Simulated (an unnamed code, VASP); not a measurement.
# One calculation of HfO2, two programs

Contents of INCAR:

```
SYSTEM = HfO2
ALGO     = Normal         ! electronic algorithm
EDIFF    = 1E-6           ! SCF threshold, eV
EDIFFG   = -0.01          ! ionic threshold
ENCUT    = 520            ! plane-wave cutoff, eV
GGA      = PE             ! functional
IBRION   = 2              ! ionic algorithm
ISIF     = 2              ! what is computed and relaxed
ISMEAR   = -1             ! smearing method
KPAR     = 2            
LASPH    = .TRUE.         ! aspherical terms in the spheres
LCHARG   = .FALSE.        ! write CHGCAR
LREAL    = .FALSE.        ! projectors in reciprocal space
LWAVE    = .FALSE.        ! write WAVECAR
NELM     = 60             ! most SCF steps
NSW      = 60             ! ionic steps
PREC     = Accurate       ! precision mode
SIGMA    = 0.05           ! smearing width, eV
```

File KPOINTS:

```
k-points
0
G
  4 5 4
  0 0 0
```

POSCAR

```
HfO2
1.0
    5.2194633600      0.0000000000      0.0000000000
    0.0000000000      5.0047636900      0.0000000000
    0.0000000000      0.0000000000      5.0326850500
Hf O
4 8
Direct
    0.9669940000      0.7325208200      0.7414403500
    0.5330060000      0.7325208200      0.2414403500
    0.4669940000      0.2674791800      0.7414403500
    0.0330060000      0.2674791800      0.2414403500
    0.6321274500      0.9286454000      0.8792672600
    0.8678725500      0.9286454000      0.3792672600
    0.2339485200      0.5398830500      0.4922923900
    0.2660514800      0.5398830500      0.9922923900
    0.7660514800      0.4601169500      0.9922923900
    0.7339485200      0.4601169500      0.4922923900
    0.1321274500      0.0713546000      0.8792672600
    0.3678725500      0.0713546000      0.3792672600
```

The input input.yaml:

```yaml
crystal:
  lattice:
    - [5.21946336, 0.0, 0.0]
    - [0.0, 5.00476369, 0.0]
    - [0.0, 0.0, 5.03268505]
  atoms:
    - { symbol: Hf, position: [0.966994, 0.73252082, 0.74144035] }
    - { symbol: Hf, position: [0.533006, 0.73252082, 0.24144035] }
    - { symbol: Hf, position: [0.466994, 0.26747918, 0.74144035] }
    - { symbol: Hf, position: [0.033006, 0.26747918, 0.24144035] }
    - { symbol: O, position: [0.63212745, 0.9286454, 0.87926726] }
    - { symbol: O, position: [0.86787255, 0.9286454, 0.37926726] }
    - { symbol: O, position: [0.23394852, 0.53988305, 0.49229239] }
    - { symbol: O, position: [0.26605148, 0.53988305, 0.99229239] }
    - { symbol: O, position: [0.76605148, 0.46011695, 0.99229239] }
    - { symbol: O, position: [0.73394852, 0.46011695, 0.49229239] }
    - { symbol: O, position: [0.13212745, 0.0713546, 0.87926726] }
    - { symbol: O, position: [0.36787255, 0.0713546, 0.37926726] }
hamiltonian:
  xc: pbe
  pseudopotentials: { kind: paw }
kpoints:
  mp_grid: { grid: [4, 5, 4] }
scf:
  occupations: { method: fermi_dirac, width: 0.05 }
output:
  forces: true
  stress: true
  eigenvalues: true
  write_density: true
  write_potential: true
  elf: true
  volumetric_format: npy
relax:
  f_tol: 0.01
  max_steps: 40
```

Alike in both runs: task relaxation of the atoms; functional PBE; k mesh 4 × 5 × 4; occupations fermi-dirac, width 0.05 eV; no spin polarisation.

```csv
,VASP,unnamed code
version,VASP 6.6.1,unnamed code
potentials or method,"VASP PAW PBE potentials, release 64 (Hf_pv, O)",unnamed-code PAW
plane-wave cutoff (eV),520,420
valence electrons in the cell,88,152
```

The unnamed code gave:

- gap on the k mesh at the Fermi level, each at its own relaxed structure (eV): 4.53

Q: Which values does VASP return?

A: gap on the k mesh at the Fermi level, each at its own relaxed structure (eV): 4.47.

VASP's potentials hold 88 valence electrons a cell and the unnamed code's 152, so a difference there can come from the potentials and not from the codes.

Neither program's run includes spin-orbit coupling. Noted on the unnamed code's run: odd divisions of the mesh miss points on the zone boundary, where band edges often lie, so the gap on the mesh can be too wide.

Cost of the runs:

|  | VASP | unnamed code |
| --- | --- | --- |
| wall time | not given | 111 s |
| run on | 2 cores (one MPI rank each) | 4 threads |
| processor | Intel Xeon Platinum 8259CL (Skylake/Cascade Lake) | Arm Neoverse N1 |
| launch command | `mpirun -np 2 vasp_std > vasp.out` | `dft run input.yaml --threads 4 --pin off --max-ram 11264MiB --backend cpu --events-out ev --progress --plain --runs-dir out` |

Each run was timed once on a host shared with other jobs, which can slow it. The unnamed code's time covers its whole relaxation, of 6 steps. The unnamed code was a development build. These times show the scale of the cost.
